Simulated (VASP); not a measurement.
A run of VASP 6.6.1 is set up as follows.

INCAR

```
SYSTEM = C
ALGO = Normal
EDIFF = 1E-6
ENCUT = 520
GGA = PE
ISIF = 2
ISMEAR = 0
LASPH = .TRUE.
LCHARG = .FALSE.
LREAL = .FALSE.
LWAVE = .FALSE.
NBANDS = 16
NELM = 100
PREC = Accurate
SIGMA = 0.15
```

KPOINTS

```
k-points
0
G
  18 18 6
  0 0 0
```

File POSCAR:

```
C
1.0
    1.2045417365     -2.2855675599      0.0000000000
    1.2045417365      2.2855675599      0.0000000000
    0.0000000000      0.0000000000      8.7070207245
C
4
Direct
    0.0833329406      0.9166670594      0.7503043452
    0.5833329406      0.4166670594      0.2496956548
    0.9166670594      0.0833329406      0.2496956548
    0.4166670594      0.5833329406      0.7503043452
```

Potentials or basis: VASP PAW PBE potentials, release 64 (C).

Command:

```sh
$ cat potpaw_PBE.64/C/POTCAR > POTCAR
$ mpirun -np 1 vasp_std > vasp.out
```

Estimate the pressure.

-11.1 GPa.

Estimate the largest force.

0.347 eV/Å.

Forces on the atoms (eV/Å):
```
C    0.000 -0.347  0.000
C    0.000 -0.347  0.000
C    0.000  0.347  0.000
C    0.000  0.347  0.000
```

Caveat: the cell differs from its parent crystal (normal strain along x -0.0233, normal strain along y +0.0700); the stress differs along the axes, from -45 to 12 GPa; this functional lacks dispersion, which binds layers or chains, so the pressure and a relaxed spacing across them are unreliable.

Run time: the PBE single point behind this (4 atoms in its input) took 97 s of wall time on one MPI rank of Intel Xeon 6975P-C (Granite Rapids). The host was shared with other jobs, which can slow a run.
